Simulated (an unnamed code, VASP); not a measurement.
## Two plane-wave programs on CaScB2

```
Ca Sc B
1.0
     4.36239    0.00000    0.00000
     0.00000    4.36239    0.00000
     0.00000    0.00000    3.13765
Ca Sc B
1 1 2
Cartesian
  2.1812 2.1812 1.5688
  0.0000 0.0000 1.5688
  0.0000 2.1812 0.0000
  2.1812 0.0000 0.0000
```

Alike in both runs: functional PBE; k mesh 4 × 4 × 6; occupations gaussian, width 0.1 eV; no spin polarisation.

The unnamed code relaxed the structure, and its values are those at the end. VASP's run is a single point on that final structure, the one shown.

|  | VASP | unnamed code |
| --- | --- | --- |
| version | VASP 6.6.1 | unnamed code |
| potentials or method | VASP PAW PBE potentials, release 64 (Ca_sv, Sc_sv, B) | scalar-relativistic, plane waves, PAW |
| plane-wave cutoff (eV) | 520 | 420 |
| valence electrons in the cell | 27 | 27 |

```csv
,VASP,unnamed code,unnamed code less VASP
gap on the k mesh at the Fermi level (eV),none,none,-
pressure (GPa),0.2,-0.1,-0.26
```

A gap of «none» marks a metal or a gap that the smearing closes.

The k mesh is coarse, so the values compare programs but aren't converged.

Time and hardware:

|  | unnamed code | VASP |
| --- | --- | --- |
| wall time | 10 s | not given |
| run on | 1 thread | 1 core |
| processor | Intel Xeon Platinum 8259CL (Skylake/Cascade Lake) | AMD EPYC 7R13 (Zen 3) |
| launch command | `dft run input.yaml --threads 1 --pin off --max-ram 2048MiB --backend cpu --events-out ev --progress --plain --runs-dir out` | `mpirun -np 1 vasp_std > vasp.out` |

Each time is that of a single run on a shared host, so it is rough. The unnamed code's time covers its whole relaxation, of 5 steps. The unnamed code was a development build. These times show the scale of the cost.
